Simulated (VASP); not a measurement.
# SnS2 (P-3m1) in VASP: a series of runs, part 2 of 2

VASP 6.6.1. Earlier steps stand in the parts before.

**3. Single point, PBEsol+U**

INCAR reads:

```
SYSTEM = SnS2
PREC = Accurate ; ENCUT = 500
EDIFF = 1E-6 ; ISMEAR = 0
SIGMA = 0.01 ; LREAL = .False.
LASPH = .True. ; NELM = 200
ALGO = Normal ; ISIF = 2
LWAVE = .False. ; LCHARG = .False.
LDAU = .True. ; LDAUTYPE = 2
LDAUL = -1 1 ; LDAUU = 0 1.2
LDAUJ = 0 0 ; LDAUPRINT = 1
GGA = PS ; NBANDS = 20
ISYM = 0 ; GGA_COMPAT = .False.
```

KPOINTS reads:

```
regular mesh
0
Gamma
  1 3 3
  0 0 0
```

POSCAR reads:

```
SnS2
1.0
    3.6743056006      0.0000000000      0.0000000000
   -1.8371528003      3.1820419914      0.0000000000
    0.0000000000      0.0000000000      6.2288318400
Sn S
1 2
Direct
    0.0000000000      0.0000000000      0.0000000000
    0.3333333333      0.6666666667      0.2346534700
    0.6666666667      0.3333333333      0.7653465300
```

Potentials or basis: VASP PAW PBE potentials, release 64 (Sn_d, S).

Command:

```sh
cat potpaw_PBE.64/Sn_d/POTCAR potpaw_PBE.64/S/POTCAR > POTCAR
mpirun -np 1 vasp_std > vasp.out
```

OUTCAR:

```text
SYSTEM = SnS2
   PREC = Accurate
   ENCUT = 500
   EDIFF = 1E-6
   ISMEAR = 0
   LREAL = .False.
   LASPH = .True.
   NELM = 200
   ISIF = 2
   GGA = PS
   ISYM = 0

 ion  position               nearest neighbor table
   1  0.000  0.000  0.000-   2 2.58   3 2.58   3 2.58   2 2.58   3 2.58   2 2.58
   2  0.333  0.667  0.235-   1 2.58   1 2.58   1 2.58
   3  0.667  0.333  0.765-   1 2.58   1 2.58   1 2.58

IMPORTANT INFORMATION: All symmetrisations will be switched off!
NOSYMM: (Re-)initialisation of all symmetry stuff for point group C_1.

----------------------------------------------------------------------------------------

                                     Primitive cell

  volume of cell :      72.8262

  direct lattice vectors                    reciprocal lattice vectors
     3.674305601  0.000000000  0.000000000     0.272160269  0.157131804  0.000000000
    -1.837152800  3.182041991  0.000000000     0.000000000  0.314263609  0.000000000
     0.000000000  0.000000000  6.228831840     0.000000000  0.000000000  0.160543747

  length of vectors
     3.674305601  3.674305601  6.228831840     0.314263609  0.314263609  0.160543747

  position of ions in fractional coordinates (direct lattice)
     0.000000000  0.000000000  0.000000000
     0.333333333  0.666666667  0.234653470
     0.666666667  0.333333333  0.765346530

  ion indices of the primitive-cell ions
   primitive index   ion index
                 1           1
                 2           2
                 3           3

----------------------------------------------------------------------------------------

 KPOINTS: regular mesh

Automatic generation of k-mesh.
 Grid dimensions read from file:
 generate k-points for:    1    3    3

 Generating k-lattice:

  Cartesian coordinates                     Fractional coordinates (reciprocal lattice)
     0.272160269  0.157131804  0.000000000     1.000000000  0.000000000  0.000000000
     0.000000000  0.104754536  0.000000000     0.000000000  0.333333333  0.000000000
     0.000000000  0.000000000  0.053514582     0.000000000  0.000000000  0.333333333

  Length of vectors
     0.314263609  0.104754536  0.053514582

  Shift w.r.t. Gamma in fractional coordinates (k-lattice)
     0.000000000  0.000000000  0.000000000

 -----------------------------------------------------------------------------
|                                                                             |
|           W    W    AA    RRRRR   N    N  II  N    N   GGGG   !!!           |
|           W    W   A  A   R    R  NN   N  II  NN   N  G    G  !!!           |
|           W    W  A    A  R    R  N N  N  II  N N  N  G       !!!           |
|           W WW W  AAAAAA  RRRRR   N  N N  II  N  N N  G  GGG   !            |
|           WW  WW  A    A  R   R   N   NN  II  N   NN  G    G                |
|           W    W  A    A  R    R  N    N  II  N    N   GGGG   !!!           |
|                                                                             |
|     Your reciprocal lattice and k-lattice belong to different lattice       |
|     classes:                                                                |
|                                                                             |
|        The reciprocal lattice is hexagonal,                                 |
|        whereas your k-lattice is base centered orthorhombic.                |
|                                                                             |
|     Results are often still useful ...                                      |
|                                                                             |
 -----------------------------------------------------------------------------

 WARNING: IBZKPT: internal override: KBLOWUP is changed to .FALSE.
      ... skipping the blow-up phase ...

 Subroutine IBZKPT returns following result:
 ===========================================

 Found      5 irreducible k-points:

 Following reciprocal coordinates:
            Coordinates               Weight
  0.000000  0.000000  0.000000      1.000000
  0.000000  0.333333  0.000000      2.000000
  0.000000  0.000000  0.333333      2.000000
  0.000000  0.333333  0.333333      2.000000
  0.000000 -0.333333  0.333333      2.000000
   k-points           NKPTS =      5   k-points in BZ     NKDIM =      5   number of bands    NBANDS=     20
   number of dos      NEDOS =    301   number of ions     NIONS =      3
   total plane-waves  NPLWV =  37632
   dimension x,y,z NGX =    28 NGY =   28 NGZ =   48
   dimension x,y,z NGXF=    56 NGYF=   56 NGZF=   96
   ions per type =               1   2
   NGX,Y,Z   is equivalent  to a cutoff of  12.67, 12.67, 12.81 a.u.
   NGXF,Y,Z  is equivalent  to a cutoff of  25.34, 25.34, 25.62 a.u.
 SYSTEM =  SnS2
   PREC   = accura    normal or accurate (medium, high low for compatibility)
   ISTART =      0    job   : 0-new  1-cont  2-samecut
   ICHARG =      2    charge: 1-file 2-atom 10-const
   ISPIN  =      1    spin polarized calculation?
   LNONCOLLINEAR =      F non collinear calculations
   LSORBIT =      F    spin-orbit coupling
   LASPH  =      T    aspherical Exc in radial PAW
   ENCUT  =  500.0 eV  36.75 Ry    6.06 a.u.   6.70  6.70 11.36*2*pi/ulx,y,z
   NELM   =    200;   NELMIN=  2; NELMDL= -5     # of ELM steps
   EDIFF  = 0.1E-05   stopping-criterion for ELM
   LREAL  =      F    real-space projection
   EDIFFG = 0.1E-04   stopping-criterion for IOM
   NSW    =      0    number of steps for IOM
   IBRION =     -1    ionic relax: 0-MD 1-quasi-New 2-CG
   NFREE  =      0    steps in history (QN), initial steepest desc. (CG)
   ISIF   =      2    stress and relaxation
   ISYM   =      0    0-nonsym 1-usesym 2-fastsym
   POTIM  = 0.5000    time-step for ionic-motion
   TEBEG  =    0.0;   TEEND  =   0.0 temperature during run
   PSTRESS=    0.0 pullay stress
   NELECT =      26.0000    total number of electrons
   NUPDOWN=      -1.0000    fix difference up-down
   EMIN   =  10.00;   EMAX   =-10.00  energy-range for DOS
   EFERMI =   0.00;   METHOD = LEGACY
   ISMEAR =     0;   SIGMA  =   0.01  broadening in eV -4-tet -1-fermi 0-gaus
   EFERMI_NEDOS =   21; number of points for ismear=-14 and -15
   IALGO  =     38    algorithm
   IMIX   =      4    mixing-type and parameters
     AMIX     =   0.40;   BMIX     =  1.00
     AMIX_MAG =   1.60;   BMIX_MAG =  1.00
  volume/ion in A,a.u.               =      24.28       163.82
  Fermi-wavevector in a.u.,A,eV,Ry     =   1.161368  2.194668 18.351220  1.348777
  Thomas-Fermi vector in A             =   2.297941
   LORBIT       =      0    0 simple, 1 ext, 2 COOP (PROOUT), +10 PAW based schemes
 LDA+U is selected, type is set to LDAUTYPE =  2
   angular momentum for each species LDAUL =    -1    1
   U (eV)           for each species LDAUU =   0.0  1.2
   J (eV)           for each species LDAUJ =   0.0  0.0
   GGA     = PS    functional components
   LHFCALC =     F    Hartree Fock is set to
   AEXX    =    0.0000 exact exchange contribution
   IVDW    =     0    specifies the selected vdW correction
   LEPSILON=     F    determine dielectric tensor
   LRPA    =     F    only Hartree local field effects (RPA)
 non-spin polarized calculation
 Gauss-broadening in eV      SIGMA  =   0.01
  energy-cutoff  :      500.00
  volume of cell :       72.83
 maximum number of plane-waves:      1859
 NGX is ok and might be reduce to    28

 number of electron      26.0000004 magnetization

 Free energy of the ion-electron system (eV)
  ---------------------------------------------------
  ext. energy  EPLUGINS =         0.00000000
  ---------------------------------------------------
  free energy    TOTEN  =        -8.22584346 eV

  energy without entropy =       -8.22584346  energy(sigma->0) =       -8.22584346

 E-fermi :   4.1031     XC(G=0):  -9.2849

 val. band max:        3.9826063536   @ k =   0.0000   0.3333   0.0000
 cond. band min:       5.7180229278   @ k =   0.0000   0.3333   0.3333
 fundamental gap:      1.7354165741
 Fermi energy:         4.1031061915

 k-point     1 :       0.0000    0.0000    0.0000
  band No.  band energies     occupation
      1     -17.2448      2.00000
      2     -17.2201      2.00000
      3     -17.2088      2.00000
      4     -17.1601      2.00000
      5     -17.1100      2.00000
      6      -9.6462      2.00000
[... 104 lines left out ...]
     19      13.7508      0.00000
     20      14.4746      0.00000

------------------------ aborting loop because EDIFF is reached ----------------------------------------

  FORCE on cell =-STRESS in cart. coord.  units (eV):
  Direction    XX          YY          ZZ          XY          YZ          ZX
  --------------------------------------------------------------------------------------
  -------------------------------------------------------------------------------------
  Total       10.8025709      1.9775987      0.9459443      0.0000075     -1.9378860     -0.0000013
  in kB      237.6566226     43.5071823     20.8107792      0.0001650    -42.6335039     -0.0000291
  external PRESSURE =     100.6581947 kB  Pullay stress =       0.0000000 kB

 VOLUME and BASIS-vectors are now :
 -----------------------------------------------------------------------------
  energy-cutoff  :      500.00
  volume of cell :       72.83
      direct lattice vectors                 reciprocal lattice vectors
     3.674305601  0.000000000  0.000000000     0.272160269  0.157131804  0.000000000
    -1.837152800  3.182041991  0.000000000     0.000000000  0.314263609  0.000000000
     0.000000000  0.000000000  6.228831840     0.000000000  0.000000000  0.160543747

 POSITION                                       TOTAL-FORCE (eV/Angst)
 -----------------------------------------------------------------------------------
      0.00000      0.00000      0.00000        -0.000003      0.000000     -0.000001
     -0.00000      2.12136      1.46162         0.000001     -0.622359      0.245414
      1.83715      1.06068      4.76721         0.000002      0.622358     -0.245414
 -----------------------------------------------------------------------------------
    total drift:                               -0.000000     -0.000007     -0.000004

  FREE ENERGIE OF THE ION-ELECTRON SYSTEM (eV)
  ---------------------------------------------------
  free  energy   TOTEN  =        -8.2258434598 eV

  energy  without entropy=       -8.2258434598  energy(sigma->0) =       -8.22584346
```

OSZICAR:

```text
N       E                     dE             d eps       ncg     rms          rms(c)
DAV:   1     0.226420974253E+03    0.22642E+03   -0.12440E+04   204   0.147E+03
DAV:   2     0.190533899392E+02   -0.20737E+03   -0.19863E+03   216   0.417E+02
DAV:   3    -0.792940680019E+01   -0.26983E+02   -0.26594E+02   252   0.123E+02
DAV:   4    -0.900790724934E+01   -0.10785E+01   -0.10766E+01   248   0.252E+01
DAV:   5    -0.903621703933E+01   -0.28310E-01   -0.28307E-01   288   0.418E+00    0.927E+00
DAV:   6    -0.824956068164E+01    0.78666E+00   -0.14610E+00   304   0.129E+01    0.690E+00
DAV:   7    -0.821563662610E+01    0.33924E-01   -0.41457E-01   260   0.381E+00    0.250E+00
DAV:   8    -0.822306605720E+01   -0.74294E-02   -0.38121E-02   248   0.183E+00    0.855E-01
DAV:   9    -0.822574653189E+01   -0.26805E-02   -0.48717E-03   224   0.527E-01    0.192E-01
DAV:  10    -0.822566734413E+01    0.79188E-04   -0.73083E-04   244   0.179E-01    0.812E-02
DAV:  11    -0.822582797634E+01   -0.16063E-03   -0.13407E-04   232   0.750E-02    0.206E-02
DAV:  12    -0.822583871313E+01   -0.10737E-04   -0.98367E-06   272   0.232E-02    0.155E-02
DAV:  13    -0.822584353689E+01   -0.48238E-05   -0.56859E-06   220   0.197E-02    0.276E-03
DAV:  14    -0.822584345983E+01    0.77066E-07   -0.20912E-07   160   0.334E-03
   1 F= -.82258435E+01 E0= -.82258435E+01  d E =-.109078E-65
```

Run time: 7.8 s. Hardware: 1 thread of AMD EPYC 7R13 (Zen 3), shared host; peak memory 0.15 GiB.

Results:

- Free energy: -8.2258 eV
- Pressure: 10.1 GPa
- Largest force: 0.669 eV/Å
- Band gap on the k mesh: 1.74 eV (least direct gap 1.88 eV)

Forces on the atoms (eV/Å):
```
Sn   0.000  0.000  0.000
S    0.000 -0.622  0.245
S    0.000  0.622 -0.245
```

Caveat: the k points lie up to 1.74 Å⁻¹ apart, too coarse for converged energies, forces and pressures; the PAW data sets were made with another functional, which shifts forces and pressure a little; spin-orbit coupling is left out, which moves the levels of the heavy elements; this functional lacks dispersion, which binds layers or chains, so the pressure and a relaxed spacing across them are unreliable. A k mesh can miss the band edges.

**4. Single point, PBE+U**

INCAR reads:

```
SYSTEM = SnS2
ALGO = Normal
EDIFF = 1E-6
ENCUT = 500
GGA = PE
GGA_COMPAT = .False.
ISIF = 2
ISMEAR = 0
LASPH = .True.
LCHARG = .False.
LDAU = .True.
LDAUJ = 0 0
LDAUL = -1 1
LDAUPRINT = 1
LDAUTYPE = 2
LDAUU = 0 1.7
LREAL = .False.
LWAVE = .False.
NBANDS = 20
NELECT = 27.0
NELM = 200
PREC = Accurate
SIGMA = 0.1
```

KPOINTS reads:

```
k-points
0
Gamma
  6 6 4
  0 0 0
```

POSCAR is that of step 3.

Command:

```sh
cat potpaw_PBE.64/Sn_d/POTCAR potpaw_PBE.64/S/POTCAR > POTCAR
mpirun -np 1 vasp_std > vasp.out
```

Wall time 23 s (1 thread of AMD EPYC 7R13 (Zen 3), shared host); peak memory 0.16 GiB.

Results (log left out):

- Free energy: -4.7515 eV
- Largest force: 1.431 eV/Å

Forces in eV/Å, atoms in the order of the input:
```
Sn   0.000  0.000  0.000
S    0.000  0.000  1.431
S    0.000  0.000 -1.431
```

Levels at points of the mesh, in eV from the Fermi level:
```csv
k point,band 11,band 12,band 13,band 14,band 15,band 16
"(0.00, 0.00, 0.00)",-2.62,-2.62,-2.62,-0.58,1.10,2.97
"(0.50, 0.00, 0.00)",-4.81,-3.27,-2.64,-0.83,1.95,3.42
"(0.00, 0.00, 0.50)",-2.99,-2.55,-2.55,0.47,1.15,2.81
"(0.50, 0.00, 0.50)",-4.28,-3.08,-2.85,-0.98,2.12,3.03
```

Caveat: the cell carries a net charge on a neutralising background, which shifts energy and pressure; the cell is charged against a uniform background, so pressure and absolute levels hang on convention; spin-orbit coupling is left out, which moves the levels of the heavy elements; this functional lacks dispersion, which binds layers or chains, so the pressure and a relaxed spacing across them are unreliable; an odd number of electrons without spin polarisation forces a metal; a magnetic or distorted state may lie lower; U without spin polarisation on a metal has little footing.
